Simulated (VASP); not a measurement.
Set up this calculation in VASP 6.6.1, as the native input.

- Task: single point
- Functional: r2SCAN50
- Potentials or basis: VASP PAW PBE potentials, release 64 (Pt, Te)
- Cutoff: 440 eV
- k mesh: 4 × 4 × 4
- Occupations: fermi-dirac, width 0.05 eV
- Spin: no spin polarisation
- Dipole correction: no
- Grid for exact exchange (PRECFOCK): Normal
- Further INCAR settings: ALGO = Normal; EDIFF = 1e-06; NBANDS = 15
- Share of exact exchange: 0.5

Crystal: TePt.

```
CELL_PARAMETERS angstrom
3.95488 0.00000 0.00000
-1.97744 3.42502 0.00000
0.00000 0.00000 3.85976
ATOMIC_POSITIONS crystal
Pt 0.00000 0.00000 0.00000
Te 0.66667 0.33333 0.50000
```

The input as run:

POSCAR

```
TePt
1.0
    3.9548758500      0.0000000000      0.0000000000
   -1.9774379300      3.4250229600      0.0000000000
    0.0000000000      0.0000000000      3.8597628900
Pt Te
1 1
Direct
    0.0000000000      0.0000000000      0.0000000000
    0.6666666667      0.3333333333      0.5000000000
```

INCAR.step1

```
  ALGO = Normal
  EDIFF = 1E-5
  ENCUT = 440
  GGA = PE
  GGA_COMPAT = False
  ISIF = 2
  ISMEAR = -1
  LASPH = True
  LCHARG = False
  LREAL = False
  LWAVE = True
  NBANDS = 15
  NELM = 120
  PREC = Accurate
  SIGMA = 0.05
```

INCAR.step2

```
  AEXX = 0.5
  ALGO = Normal
  EDIFF = 1E-6
  ENCUT = 440
  GGA_COMPAT = False
  ISIF = 2
  ISMEAR = -1
  ISTART = 1
  LASPH = True
  LCHARG = False
  LHFCALC = True
  LMIXTAU = True
  LREAL = False
  LWAVE = False
  METAGGA = R2SCAN
  NBANDS = 15
  NELM = 120
  PREC = Accurate
  PRECFOCK = Normal
  SIGMA = 0.05
```

KPOINTS

```
k-points
0
Gamma
  4 4 4
```

Potentials or basis: VASP PAW PBE potentials, release 64 (Pt, Te).

Command:

```bash
$ cat potpaw_PBE.64/Pt/POTCAR potpaw_PBE.64/Te/POTCAR > POTCAR
$ cp INCAR.step1 INCAR
$ mpirun -np 1 vasp_std > vasp.out
$ cp INCAR.step2 INCAR
$ mpirun -np 1 vasp_std > vasp.out
```

It gave:

```yaml
Pressure: -18.9 GPa
Band_gap_on_the_k_mesh: zero (bands 8 and 9 overlap by 2.51 eV)
```

Caveat: the k points lie up to 0.46 Å⁻¹ apart, too coarse for converged energies and pressures of a metal; the PAW data sets were made with another functional, which shifts forces and pressure a little; spin-orbit coupling is left out, which moves the levels of the heavy elements.

Wall time 8.6 min on 1 thread of Intel(R) Xeon(R) Platinum 8375C CPU @ 2.90GHz (Ice Lake), on a shared host, peak memory 0.17 GiB.
